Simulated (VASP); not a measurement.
# TaN (Fm-3m) in VASP: single point with r2SCAN

Aim: the single point of TaN with r2SCAN.

All numbers are computed with VASP 6.6.1; they aren't measurements. Logs are shortened: lines on timing, memory, paths and dates and some standing lists are left out, and cuts for length are marked.

## (1) The cell of the first run

Symmetry: Fm-3m, No. 225, cubic system. The conventional cell has a = 4.358 Å, b = 4.358 Å, c = 4.358 Å, α = 90.00°, β = 90.00°, γ = 90.00°. Ta (site symmetry m-3m) has 6 N at 2.18 Å within 2.9 Å. Within 2.9 Å of N (site symmetry m-3m) lie 6 Ta at 2.18 Å.

## (2) Single point, r2SCAN, collinear spin

POSCAR

```
TaN
1.0
    0.0000000000      2.1790013100      2.1790013100
    2.1790013100      0.0000000000      2.1790013100
    2.1790013100      2.1790013100      0.0000000000
Ta N
1 1
Direct
    0.5000000000      0.5000000000      0.5000000000
    0.0000000000      0.0000000000      0.0000000000
```

INCAR.step1

```
SYSTEM = TaN
PREC = Accurate
ENCUT = 660
ISMEAR = 0
SIGMA = 0.05
LREAL = .FALSE.
LASPH = .TRUE.
NELM = 200
ISPIN = 2
MAGMOM = 2 0
LMAXMIX = 4
NBANDS = 19
GGA = PE
ALGO = Normal
EDIFF = 1E-5
LWAVE = .TRUE.
LCHARG = .FALSE.
GGA_COMPAT = .FALSE.
```

INCAR.step2

```
SYSTEM = TaN
PREC = Accurate
ENCUT = 660
EDIFF = 1E-6
ISMEAR = 0
SIGMA = 0.05
LREAL = .FALSE.
LASPH = .TRUE.
NELM = 200
ALGO = Normal
ISIF = 2
LWAVE = .FALSE.
LCHARG = .FALSE.
ISPIN = 2
MAGMOM = 2 0
LORBIT = 11
LMAXMIX = 4
METAGGA = R2SCAN
LMIXTAU = .TRUE.
NBANDS = 19
ISTART = 1
GGA_COMPAT = .FALSE.
```

KPOINTS

```
regular mesh
0
G
  7 7 7
  0 0 0
```

Potentials or basis: VASP PAW PBE potentials, release 64 (Ta_pv, N).

Command:

```
$ cat potpaw_PBE.64/Ta_pv/POTCAR potpaw_PBE.64/N/POTCAR > POTCAR
$ cp INCAR.step1 INCAR
$ mpirun -np 1 vasp_std > vasp.out
$ cp INCAR.step2 INCAR
$ mpirun -np 1 vasp_std > vasp.out
```

OUTCAR:

```text
SYSTEM = TaN
   PREC = Accurate
   ENCUT = 660
   EDIFF = 1E-6
   ISMEAR = 0
   LREAL = .FALSE.
   LASPH = .TRUE.
   NELM = 200
   ISIF = 2
   ISPIN = 2
   LORBIT = 11
   METAGGA = R2SCAN
   ISTART = 1

 ion  position               nearest neighbor table
   1  0.500  0.500  0.500-   2 2.18   2 2.18   2 2.18   2 2.18   2 2.18   2 2.18
   2  0.000  0.000  0.000-   1 2.18   1 2.18   1 2.18   1 2.18   1 2.18   1 2.18

  LATTYP: Found a face centered cubic cell.
 ALAT       =     4.3580026200

  Lattice vectors:

 A1 = (   0.0000000000,   2.1790013100,   2.1790013100)
 A2 = (   2.1790013100,   0.0000000000,   2.1790013100)
 A3 = (   2.1790013100,   2.1790013100,   0.0000000000)

Analysis of symmetry for initial positions (statically):
=====================================================================
 Subroutine PRICEL returns:
 Original cell was already a primitive cell.

 Routine SETGRP: Setting up the symmetry group for a
 face centered cubic supercell.

 Subroutine GETGRP returns: Found 48 space group operations
 (whereof 48 operations were pure point group operations)
 out of a pool of 48 trial point group operations.

The static configuration has the point symmetry O_h .

Analysis of symmetry for dynamics (positions and initial velocities):
=====================================================================
 Subroutine PRICEL returns:
 Original cell was already a primitive cell.

 Routine SETGRP: Setting up the symmetry group for a
 face centered cubic supercell.

 Subroutine GETGRP returns: Found 48 space group operations
 (whereof 48 operations were pure point group operations)
 out of a pool of 48 trial point group operations.

The dynamic configuration has the point symmetry O_h .

Analysis of structural, dynamic, and magnetic symmetry:
=====================================================================
 Subroutine PRICEL returns:
 Original cell was already a primitive cell.

 Routine SETGRP: Setting up the symmetry group for a
 face centered cubic supercell.

 Subroutine GETGRP returns: Found 48 space group operations
 (whereof 48 operations were pure point group operations)
 out of a pool of 48 trial point group operations.

The overall configuration has the point symmetry O_h .

 Subroutine INISYM returns: Found 48 space group operations
 (whereof 48 operations are pure point group operations),
 and found     1 'primitive' translations

----------------------------------------------------------------------------------------

                                     Primitive cell

  volume of cell :      20.6920

  direct lattice vectors                    reciprocal lattice vectors
     0.000000000  2.179001310  2.179001310    -0.229462918  0.229462918  0.229462918
     2.179001310  0.000000000  2.179001310     0.229462918 -0.229462918  0.229462918
     2.179001310  2.179001310  0.000000000     0.229462918  0.229462918 -0.229462918

  length of vectors
     3.081573205  3.081573205  3.081573205     0.397441433  0.397441433  0.397441433

  position of ions in fractional coordinates (direct lattice)
     0.500000000  0.500000000  0.500000000
     0.000000000  0.000000000  0.000000000

  ion indices of the primitive-cell ions
   primitive index   ion index
                 1           1
                 2           2

----------------------------------------------------------------------------------------

 KPOINTS: regular mesh

Automatic generation of k-mesh.
 Grid dimensions read from file:
 generate k-points for:    7    7    7

 Generating k-lattice:

  Cartesian coordinates                     Fractional coordinates (reciprocal lattice)
    -0.032780417  0.032780417  0.032780417     0.142857143  0.000000000  0.000000000
     0.032780417 -0.032780417  0.032780417     0.000000000  0.142857143  0.000000000
     0.032780417  0.032780417 -0.032780417     0.000000000  0.000000000  0.142857143

  Length of vectors
     0.056777348  0.056777348  0.056777348

  Shift w.r.t. Gamma in fractional coordinates (k-lattice)
     0.000000000  0.000000000  0.000000000

 Subroutine IBZKPT returns following result:
 ===========================================

 Found     20 irreducible k-points:

 Following reciprocal coordinates:
            Coordinates               Weight
  0.000000  0.000000  0.000000      1.000000
  0.142857  0.000000  0.000000      8.000000
  0.285714  0.000000  0.000000      8.000000
  0.428571  0.000000  0.000000      8.000000
  0.142857  0.142857  0.000000      6.000000
  0.285714  0.142857  0.000000     24.000000
[... 12 lines left out ...]
 -0.428571  0.428571  0.142857     24.000000
 -0.285714  0.428571  0.142857     24.000000
   k-points           NKPTS =     20   k-points in BZ     NKDIM =     20   number of bands    NBANDS=     19
   number of dos      NEDOS =    301   number of ions     NIONS =      2
   total plane-waves  NPLWV =  21952
   dimension x,y,z NGX =    28 NGY =   28 NGZ =   28
   dimension x,y,z NGXF=    56 NGYF=   56 NGZF=   56
   ions per type =               1   1
   NGX,Y,Z   is equivalent  to a cutoff of  15.11, 15.11, 15.11 a.u.
   NGXF,Y,Z  is equivalent  to a cutoff of  30.21, 30.21, 30.21 a.u.
 SYSTEM =  TaN
   PREC   = accura    normal or accurate (medium, high low for compatibility)
   ISTART =      1    job   : 0-new  1-cont  2-samecut
   ICHARG =      0    charge: 1-file 2-atom 10-const
   ISPIN  =      2    spin polarized calculation?
   LNONCOLLINEAR =      F non collinear calculations
   LSORBIT =      F    spin-orbit coupling
   LASPH  =      T    aspherical Exc in radial PAW
   ENCUT  =  660.0 eV  48.51 Ry    6.96 a.u.   6.46  6.46  6.46*2*pi/ulx,y,z
   NELM   =    200;   NELMIN=  2; NELMDL=  0     # of ELM steps
   EDIFF  = 0.1E-05   stopping-criterion for ELM
   LREAL  =      F    real-space projection
   EDIFFG = 0.1E-04   stopping-criterion for IOM
   NSW    =      0    number of steps for IOM
   IBRION =     -1    ionic relax: 0-MD 1-quasi-New 2-CG
   NFREE  =      0    steps in history (QN), initial steepest desc. (CG)
   ISIF   =      2    stress and relaxation
   ISYM   =      2    0-nonsym 1-usesym 2-fastsym
   POTIM  = 0.5000    time-step for ionic-motion
   TEBEG  =    0.0;   TEEND  =   0.0 temperature during run
   PSTRESS=    0.0 pullay stress
   NELECT =      16.0000    total number of electrons
   NUPDOWN=      -1.0000    fix difference up-down
   EMIN   =  10.00;   EMAX   =-10.00  energy-range for DOS
   EFERMI =   0.00;   METHOD = LEGACY
   ISMEAR =     0;   SIGMA  =   0.05  broadening in eV -4-tet -1-fermi 0-gaus
   EFERMI_NEDOS =   21; number of points for ismear=-14 and -15
   IALGO  =     38    algorithm
   IMIX   =      4    mixing-type and parameters
     AMIX     =   0.40;   BMIX     =  1.00
     AMIX_MAG =   1.60;   BMIX_MAG =  1.00
  volume/ion in A,a.u.               =      10.35        69.82
  Fermi-wavevector in a.u.,A,eV,Ry     =   1.502614  2.839528 30.719885  2.257848
  Thomas-Fermi vector in A             =   2.613831
   LORBIT       =     11    0 simple, 1 ext, 2 COOP (PROOUT), +10 PAW based schemes
   METAGGA = R2SCAN    functional components
   LHFCALC =     F    Hartree Fock is set to
   AEXX    =    0.0000 exact exchange contribution
   IVDW    =     0    specifies the selected vdW correction
   LEPSILON=     F    determine dielectric tensor
   LRPA    =     F    only Hartree local field effects (RPA)
 spin polarized calculation
 Gauss-broadening in eV      SIGMA  =   0.05
  energy-cutoff  :      660.00
  volume of cell :       20.69
 maximum number of plane-waves:       821
 NGX is ok and might be reduce to    28

 number of electron      16.0000001 magnetization      -0.0000624

 Free energy of the ion-electron system (eV)
  ---------------------------------------------------
  ext. energy  EPLUGINS =         0.00000000
  ---------------------------------------------------
  free energy    TOTEN  =       -59.62374307 eV

  energy without entropy =      -59.62146603  energy(sigma->0) =      -59.62260455

 E-fermi :   9.9209     XC(G=0): -14.6417

 val. band max:        9.8801791141   @ k =  -0.2857   0.1429   0.0000
 cond. band min:       9.9395466973   @ k =   0.2857   0.0000   0.0000
 fundamental gap:      0.0593675832
 Fermi energy:         9.9209114312

 spin component 1

 k-point     1 :       0.0000    0.0000    0.0000
  band No.  band energies     occupation
      1     -27.2257      1.00000
      2     -27.2257      1.00000
      3     -27.2257      1.00000
      4     -10.2941      1.00000
      5       5.7389      1.00000
      6       5.7389      1.00000
[... 11 lines left out ...]
     18      35.2997      0.00000
     19      38.4780      0.00000
[... 397 lines left out ...]
 k-point    20 :      -0.2857    0.4286    0.1429
  band No.  band energies     occupation
      1     -27.8283      1.00000
      2     -27.8013      1.00000
      3     -27.5088      1.00000
      4      -8.2610      1.00000
      5       1.5258      1.00000
      6       2.6027      1.00000
[... 11 lines left out ...]
     18      30.9059      0.00000
     19      31.7156      0.00000
 Fermi energy:         9.9209114312

 spin component 2

 k-point     1 :       0.0000    0.0000    0.0000
  band No.  band energies     occupation
      1     -27.2257      1.00000
      2     -27.2257      1.00000
      3     -27.2257      1.00000
      4     -10.2941      1.00000
      5       5.7389      1.00000
      6       5.7389      1.00000
[... 11 lines left out ...]
     18      35.2997      0.00000
     19      38.4780      0.00000
[... 397 lines left out ...]
 k-point    20 :      -0.2857    0.4286    0.1429
  band No.  band energies     occupation
      1     -27.8283      1.00000
      2     -27.8014      1.00000
      3     -27.5088      1.00000
      4      -8.2610      1.00000
      5       1.5258      1.00000
      6       2.6027      1.00000
[... 11 lines left out ...]
     18      30.9058      0.00000
     19      31.7155      0.00000

------------------------ aborting loop because EDIFF is reached ----------------------------------------

  FORCE on cell =-STRESS in cart. coord.  units (eV):
  Direction    XX          YY          ZZ          XY          YZ          ZX
  --------------------------------------------------------------------------------------
  -------------------------------------------------------------------------------------
  Total        1.5136994      1.5136994      1.5136994      0.0000000     -0.0000000      0.0000000
  in kB      117.2054323    117.2054323    117.2054323      0.0000000     -0.0000000      0.0000000
  external PRESSURE =     117.2054323 kB  Pullay stress =       0.0000000 kB

 VOLUME and BASIS-vectors are now :
 -----------------------------------------------------------------------------
  energy-cutoff  :      660.00
  volume of cell :       20.69
      direct lattice vectors                 reciprocal lattice vectors
     0.000000000  2.179001310  2.179001310    -0.229462918  0.229462918  0.229462918
     2.179001310  0.000000000  2.179001310     0.229462918 -0.229462918  0.229462918
     2.179001310  2.179001310  0.000000000     0.229462918  0.229462918 -0.229462918

 POSITION                                       TOTAL-FORCE (eV/Angst)
 -----------------------------------------------------------------------------------
      2.17900      2.17900      2.17900         0.000000      0.000000      0.000000
      0.00000      0.00000      0.00000        -0.000000     -0.000000     -0.000000
 -----------------------------------------------------------------------------------
    total drift:                                0.000000      0.000000      0.000000

  FREE ENERGIE OF THE ION-ELECTRON SYSTEM (eV)
  ---------------------------------------------------
  free  energy   TOTEN  =       -59.6237430690 eV

  energy  without entropy=      -59.6214660255  energy(sigma->0) =      -59.62260455

 total charge

# of ion       s       p       d       tot
------------------------------------------
    1        0.286   6.237   2.477   9.000
    2        1.239   2.586   0.000   3.826
--------------------------------------------------
tot          1.525   8.823   2.477  12.826

 magnetization (x)

# of ion       s       p       d       tot
------------------------------------------
    1       -0.000  -0.000  -0.000  -0.000
    2       -0.000  -0.000   0.000  -0.000
--------------------------------------------------
tot         -0.000  -0.000  -0.000  -0.000
```

Run time: 77 s. Hardware: 1 thread of Intel Xeon 8481C, shared host; peak memory 0.2 GiB.

Results:

- Free energy: -59.6237 eV
- Pressure: 11.7 GPa
- Band gap on the k mesh: zero (filled and empty bands overlap)
- Net moment: 0.00 μB per cell
- Valence electrons inside the program's atomic spheres: Ta 9.00; N 3.83

Levels at points of the mesh, in eV from the Fermi level:
Spin up:
| k point | band 5 | band 6 | band 7 | band 8 | band 9 | band 10 | band 11 | band 12 |
| --- | --- | --- | --- | --- | --- | --- | --- | --- |
| (0.00, 0.00, 0.00) | -4.18 | -4.18 | -4.18 | -2.25 | -2.25 | -2.25 | 0.11 | 0.11 |
Spin down:
| k point | band 6 | band 7 | band 8 | band 9 | band 10 | band 11 |
| --- | --- | --- | --- | --- | --- | --- |
| (0.00, 0.00, 0.00) | -4.18 | -4.18 | -2.25 | -2.25 | -2.25 | 0.11 |

Caveat: the cell stands under pressure; the PAW data sets were made with another functional, which shifts forces and pressure a little; spin-orbit coupling is left out, which moves the levels of the heavy elements.

The gap in the log of VASP goes by the Fermi energy; the results here count the filled bands.